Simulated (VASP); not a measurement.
# W16N (a cell with a defect) in VASP: single point with PBE

Aim: the single point of W16N (a cell with a defect) with PBE.

Program: VASP 6.6.1. These are calculated values, not measurements. Logs are shortened: lines on timing, memory, paths and dates and some standing lists are left out, and cuts for length are marked.

## 1. The cell of the first run

The cell holds a defect, 17 atoms: a = 6.320 Å, b = 6.320 Å, c = 6.320 Å, α = 90.00°, β = 90.00°, γ = 90.00°.

## 2. Single point, PBE

INCAR

```
PREC = Accurate
ENCUT = 520
EDIFF = 1E-6
ISMEAR = 0
SIGMA = 0.1
LREAL = Auto
LASPH = True
NELM = 60
ALGO = Normal
ISIF = 2
LWAVE = False
LCHARG = False
GGA = PE
NBANDS = 128
KPAR = 2
```

KPOINTS

```
Automatic mesh
0
Gamma
  3 3 3
```

POSCAR

```
W16N
1.0
    6.3200000000      0.0000000000      0.0000000000
    0.0000000000      6.3200000000      0.0000000000
    0.0000000000      0.0000000000      6.3200000000
W N
16 1
Direct
   -0.0005386443     -0.0064294421     -0.0226595748
    0.4994814816     -0.0000033581     -0.0022871120
   -0.0004989051      0.5049276204     -0.0004928841
   -0.0005434162     -0.0064826491      0.5233481103
    0.2736634192      0.2578362515      0.2503864596
    0.4994548655      0.5082021248     -0.0027999671
    0.4994921814      0.0000039558      0.5030857995
    0.7253994313      0.2578288935      0.2503676643
   -0.0005055870      0.5048705223      0.5012385119
    0.2502995475      0.7461084041      0.2503697543
    0.2519686917      0.2509002110      0.7504101171
    0.4994659788      0.5082271631      0.5035254517
    0.7486443116      0.7460675382      0.2503649932
    0.7469719783      0.2509184400      0.7504185408
    0.2523097204      0.7430074527      0.7503990342
    0.7466846690      0.7429680356      0.7504069225
   -0.0004753236      0.1276322663      0.2503854385
```

Potentials or basis: VASP PAW PBE potentials, release 64 (W_sv, N).

Started as:

```sh
cat potpaw_PBE.64/W_sv/POTCAR potpaw_PBE.64/N/POTCAR > POTCAR
mpirun -np 2 vasp_std > vasp.out
```

OUTCAR:

```text
PREC = Accurate
   ENCUT = 520
   EDIFF = 1E-6
   ISMEAR = 0
   LREAL = Auto
   LASPH = True
   NELM = 60
   ISIF = 2
   GGA = PE

 ion  position               nearest neighbor table
   1  0.999  0.994  0.977-  17 1.92  16 2.67  15 2.67  14 2.69  11 2.69  10 2.82  13 2.82   4 2.87
                             8 2.96   5 2.96   3 3.09   2 3.16   2 3.16   3 3.23   4 3.45
   2  0.499  1.000  0.998-   5 2.69   8 2.69  14 2.72  11 2.72  15 2.74  16 2.74  10 2.76  13 2.76
                             6 3.11   7 3.13   1 3.16   1 3.16   7 3.19   6 3.21
   3  1.000  0.505  1.000-  16 2.70  15 2.70  10 2.71  13 2.71  11 2.76  14 2.76   8 2.82   5 2.82
                             1 3.09   9 3.15   6 3.16   6 3.16   9 3.17   1 3.23
   4  0.999  0.994  0.523-  17 1.92  16 2.67  15 2.67  14 2.69  11 2.69  10 2.82  13 2.82   1 2.87
                             8 2.96   5 2.96   9 3.09   7 3.16   7 3.16   9 3.23   1 3.45
   5  0.274  0.258  0.250-  17 1.92  12 2.66   6 2.66   2 2.69   7 2.69   9 2.82   3 2.82   8 2.85
                             4 2.96   1 2.96  10 3.09  11 3.16  11 3.16  10 3.24   8 3.47
   6  0.499  0.508  0.997-  15 2.66  16 2.66   5 2.66   8 2.67  13 2.70  10 2.70  11 2.74  14 2.74
                             2 3.11  12 3.12   3 3.16   3 3.16  12 3.20   2 3.21
   7  0.499  0.000  0.503-   5 2.69   8 2.69  14 2.72  11 2.72  15 2.74  16 2.74  10 2.76  13 2.76
                            12 3.11   2 3.13   4 3.16   4 3.16   2 3.19  12 3.21
   8  0.725  0.258  0.250-  17 1.92   6 2.67  12 2.67   2 2.69   7 2.69   9 2.82   3 2.82   5 2.85
                             4 2.96   1 2.96  13 3.09  14 3.16  14 3.16  13 3.24   5 3.47
   9  0.999  0.505  0.501-  16 2.70  15 2.70  10 2.71  13 2.71  11 2.76  14 2.76   8 2.82   5 2.82
                             4 3.09   3 3.15  12 3.16  12 3.16   3 3.17   4 3.23
  10  0.250  0.746  0.250-  12 2.70   6 2.70   3 2.71   9 2.71   2 2.76   7 2.76   4 2.82   1 2.82
                             5 3.09  13 3.15  15 3.16  15 3.16  13 3.17   5 3.24
  11  0.252  0.251  0.750-   1 2.69   4 2.69   2 2.72   7 2.72   6 2.74  12 2.74   3 2.76   9 2.76
                            15 3.11  14 3.13   5 3.16   5 3.16  14 3.19  15 3.21
  12  0.499  0.508  0.504-  15 2.66  16 2.66   5 2.66   8 2.67  13 2.70  10 2.70  14 2.74  11 2.74
                             7 3.11   6 3.12   9 3.16   9 3.16   6 3.20   7 3.21
  13  0.749  0.746  0.250-  12 2.70   6 2.70   3 2.71   9 2.71   2 2.76   7 2.76   4 2.82   1 2.82
                             8 3.09  10 3.15  16 3.16  16 3.16  10 3.17   8 3.24
  14  0.747  0.251  0.750-   1 2.69   4 2.69   2 2.72   7 2.72   6 2.74  12 2.74   3 2.76   9 2.76
                            16 3.11  11 3.13   8 3.16   8 3.16  11 3.19  16 3.21
  15  0.252  0.743  0.750-   6 2.66  12 2.66   1 2.67   4 2.67   3 2.70   9 2.70   2 2.74   7 2.74
                            11 3.11  16 3.12  10 3.16  10 3.16  16 3.20  11 3.21
  16  0.747  0.743  0.750-   6 2.66  12 2.66   1 2.67   4 2.67   3 2.70   9 2.70   2 2.74   7 2.74
                            14 3.11  15 3.12  13 3.16  13 3.16  15 3.20  14 3.21
  17  1.000  0.128  0.250-   8 1.92   5 1.92   4 1.92   1 1.92

  LATTYP: Found a simple cubic cell.
 ALAT       =     6.3200000000

  Lattice vectors:

 A1 = (   6.3200000000,   0.0000000000,   0.0000000000)
 A2 = (   0.0000000000,   6.3200000000,   0.0000000000)
 A3 = (   0.0000000000,   0.0000000000,   6.3200000000)

Analysis of symmetry for initial positions (statically):
=====================================================================
 Subroutine PRICEL returns:
 Original cell was already a primitive cell.

 Routine SETGRP: Setting up the symmetry group for a
 simple cubic supercell.

 Subroutine GETGRP returns: Found  1 space group operations
 (whereof  1 operations were pure point group operations)
 out of a pool of 48 trial point group operations.

The static configuration has the point symmetry C_1 .

Analysis of symmetry for dynamics (positions and initial velocities):
=====================================================================
 Subroutine PRICEL returns:
 Original cell was already a primitive cell.

 Routine SETGRP: Setting up the symmetry group for a
 simple cubic supercell.

 Subroutine GETGRP returns: Found  1 space group operations
 (whereof  1 operations were pure point group operations)
 out of a pool of 48 trial point group operations.

The dynamic configuration has the point symmetry C_1 .

 Subroutine INISYM returns: Found  1 space group operations
 (whereof  1 operations are pure point group operations),
 and found     1 'primitive' translations

----------------------------------------------------------------------------------------

                                     Primitive cell

  volume of cell :     252.4360

  direct lattice vectors                    reciprocal lattice vectors
     6.320000000  0.000000000  0.000000000     0.158227848  0.000000000  0.000000000
     0.000000000  6.320000000  0.000000000     0.000000000  0.158227848  0.000000000
     0.000000000  0.000000000  6.320000000     0.000000000  0.000000000  0.158227848

[... 69 lines left out ...]
            Coordinates               Weight
  0.000000  0.000000  0.000000      1.000000
  0.333333  0.000000  0.000000      2.000000
  0.000000  0.333333  0.000000      2.000000
  0.000000  0.000000  0.333333      2.000000
  0.333333  0.333333  0.000000      2.000000
  0.000000  0.333333  0.333333      2.000000
  0.333333  0.000000  0.333333      2.000000
 -0.333333  0.333333  0.000000      2.000000
 -0.333333  0.000000  0.333333      2.000000
  0.000000 -0.333333  0.333333      2.000000
  0.333333  0.333333  0.333333      2.000000
 -0.333333  0.333333  0.333333      2.000000
 -0.333333 -0.333333  0.333333      2.000000
  0.333333 -0.333333  0.333333      2.000000
   k-points           NKPTS =     14   k-points in BZ     NKDIM =     14   number of bands    NBANDS=    128
   number of dos      NEDOS =    301   number of ions     NIONS =     17
   total plane-waves  NPLWV = 110592
   dimension x,y,z NGX =    48 NGY =   48 NGZ =   48
   dimension x,y,z NGXF=    96 NGYF=   96 NGZF=   96
   ions per type =              16   1
   NGX,Y,Z   is equivalent  to a cutoff of  12.63, 12.63, 12.63 a.u.
   NGXF,Y,Z  is equivalent  to a cutoff of  25.25, 25.25, 25.25 a.u.
 SYSTEM =  unknown system
   PREC   = accura    normal or accurate (medium, high low for compatibility)
   ISTART =      0    job   : 0-new  1-cont  2-samecut
   ICHARG =      2    charge: 1-file 2-atom 10-const
   ISPIN  =      1    spin polarized calculation?
   LNONCOLLINEAR =      F non collinear calculations
   LSORBIT =      F    spin-orbit coupling
   LASPH  =      T    aspherical Exc in radial PAW
   ENCUT  =  520.0 eV  38.22 Ry    6.18 a.u.  11.75 11.75 11.75*2*pi/ulx,y,z
   NELM   =     60;   NELMIN=  2; NELMDL= -5     # of ELM steps
   EDIFF  = 0.1E-05   stopping-criterion for ELM
   LREAL  =      T    real-space projection
   EDIFFG = 0.1E-04   stopping-criterion for IOM
   NSW    =      0    number of steps for IOM
   IBRION =     -1    ionic relax: 0-MD 1-quasi-New 2-CG
   NFREE  =      0    steps in history (QN), initial steepest desc. (CG)
   ISIF   =      2    stress and relaxation
   ISYM   =      2    0-nonsym 1-usesym 2-fastsym
   POTIM  = 0.5000    time-step for ionic-motion
   TEBEG  =    0.0;   TEEND  =   0.0 temperature during run
   PSTRESS=    0.0 pullay stress
   NELECT =     229.0000    total number of electrons
   NUPDOWN=      -1.0000    fix difference up-down
   EMIN   =  10.00;   EMAX   =-10.00  energy-range for DOS
   EFERMI =   0.00;   METHOD = LEGACY
   ISMEAR =     0;   SIGMA  =   0.10  broadening in eV -4-tet -1-fermi 0-gaus
   EFERMI_NEDOS =   21; number of points for ismear=-14 and -15
   IALGO  =     38    algorithm
   IMIX   =      4    mixing-type and parameters
     AMIX     =   0.40;   BMIX     =  1.00
     AMIX_MAG =   1.60;   BMIX_MAG =  1.00
  volume/ion in A,a.u.               =      14.85       100.21
  Fermi-wavevector in a.u.,A,eV,Ry     =   1.584782  2.994804 34.171502  2.511535
  Thomas-Fermi vector in A             =   2.684347
   LORBIT       =      0    0 simple, 1 ext, 2 COOP (PROOUT), +10 PAW based schemes
   GGA     = PE    functional components
   LHFCALC =     F    Hartree Fock is set to
   AEXX    =    0.0000 exact exchange contribution
   IVDW    =     0    specifies the selected vdW correction
   LEPSILON=     F    determine dielectric tensor
   LRPA    =     F    only Hartree local field effects (RPA)
 non-spin polarized calculation
 Gauss-broadening in eV      SIGMA  =   0.10
  energy-cutoff  :      520.00
  volume of cell :      252.44
 maximum number of plane-waves:      6859
   NGX = 23   NGY = 23   NGZ = 23

 number of electron     228.9999992 magnetization

 Free energy of the ion-electron system (eV)
  ---------------------------------------------------
  ext. energy  EPLUGINS =         0.00000000
  ---------------------------------------------------
  free energy    TOTEN  =      -212.69829508 eV

  energy without entropy =     -212.65801300  energy(sigma->0) =     -212.67815404

 E-fermi :  11.7728     XC(G=0): -13.7753

 val. band max:       11.7654401219   @ k =  -0.3333   0.0000   0.3333
 cond. band min:      11.8161985810   @ k =   0.0000   0.0000   0.0000
 fundamental gap:      0.0507584591
 Fermi energy:        11.7727764280

 k-point     1 :       0.0000    0.0000    0.0000
  band No.  band energies     occupation
      1     -62.3494      2.00000
      2     -62.2858      2.00000
      3     -62.2687      2.00000
      4     -62.2601      2.00000
      5     -62.2334      2.00000
      6     -62.2137      2.00000
[... 1795 lines left out ...]
    125      13.7483      0.00000
    126      13.7701      0.00000
 [bands above 126 left out]

------------------------ aborting loop because EDIFF is reached ----------------------------------------

  FORCE on cell =-STRESS in cart. coord.  units (eV):
  Direction    XX          YY          ZZ          XY          YZ          ZX
  --------------------------------------------------------------------------------------
  -------------------------------------------------------------------------------------
  Total       33.6611333     28.3032363     33.0788600      0.0025013     -0.0094955      0.0001128
  in kB      213.6427117    179.6368558    209.9471008      0.0158755     -0.0602668      0.0007161
  external PRESSURE =     201.0755561 kB  Pullay stress =       0.0000000 kB

 VOLUME and BASIS-vectors are now :
 -----------------------------------------------------------------------------
  energy-cutoff  :      520.00
  volume of cell :      252.44
      direct lattice vectors                 reciprocal lattice vectors
     6.320000000  0.000000000  0.000000000     0.158227848  0.000000000  0.000000000
     0.000000000  6.320000000  0.000000000     0.000000000  0.158227848  0.000000000
     0.000000000  0.000000000  6.320000000     0.000000000  0.000000000  0.158227848

 POSITION                                       TOTAL-FORCE (eV/Angst)
 -----------------------------------------------------------------------------------
      6.31660      6.27937      6.17679         0.001113     -0.060942     -0.100755
      3.15672      6.31998      6.30555         0.000757     -0.013426     -0.011946
      6.31685      3.19114      6.31688        -0.001579     -0.001228     -0.005148
      6.31657      6.27903      3.30756         0.001507     -0.061957      0.113043
      1.72955      1.62953      1.58244         0.104607      0.055512      0.000661
      3.15655      3.21184      6.30230         0.004504     -0.012229      0.000664
[... 9 lines left out ...]
      4.71905      4.69556      4.74257        -0.002920      0.017462     -0.004887
      6.31700      0.80664      1.58244         0.001531     -0.005037     -0.004564
 -----------------------------------------------------------------------------------
    total drift:                                0.001443     -0.001398     -0.000010

  FREE ENERGIE OF THE ION-ELECTRON SYSTEM (eV)
  ---------------------------------------------------
  free  energy   TOTEN  =      -212.6982950847 eV

  energy  without entropy=     -212.6580129974  energy(sigma->0) =     -212.67815404
```

Wall time 5.1 min (2 MPI ranks of Intel Xeon Platinum 8488C (Sapphire Rapids), shared host); peak memory 0.51 GiB.

Results:

```yaml
Free_energy: -212.6983 eV
Pressure: 20.1 GPa
Largest_force: 0.129 eV/Å
Band_gap_on_the_k_mesh: zero (an odd number of electrons rules out a gap without spin polarisation)
```

Forces on the atoms (eV/Å):
```
W    0.001 -0.061 -0.101
W    0.001 -0.013 -0.012
W   -0.002 -0.001 -0.005
W    0.002 -0.062  0.113
W    0.105  0.056  0.001
W    0.005 -0.012  0.001
W    0.000 -0.013  0.010
W   -0.113  0.059  0.002
W   -0.002  0.004  0.008
W    0.006 -0.002  0.002
W    0.013  0.016 -0.006
W    0.004 -0.014  0.003
W   -0.006  0.002  0.003
W   -0.011  0.015 -0.006
W   -0.001  0.014 -0.004
W   -0.003  0.017 -0.005
N    0.002 -0.005 -0.005
```

Caveat: spin-orbit coupling is left out, which moves the levels of the heavy elements.

The gap in the log of VASP goes by the Fermi energy; the results here count the filled bands.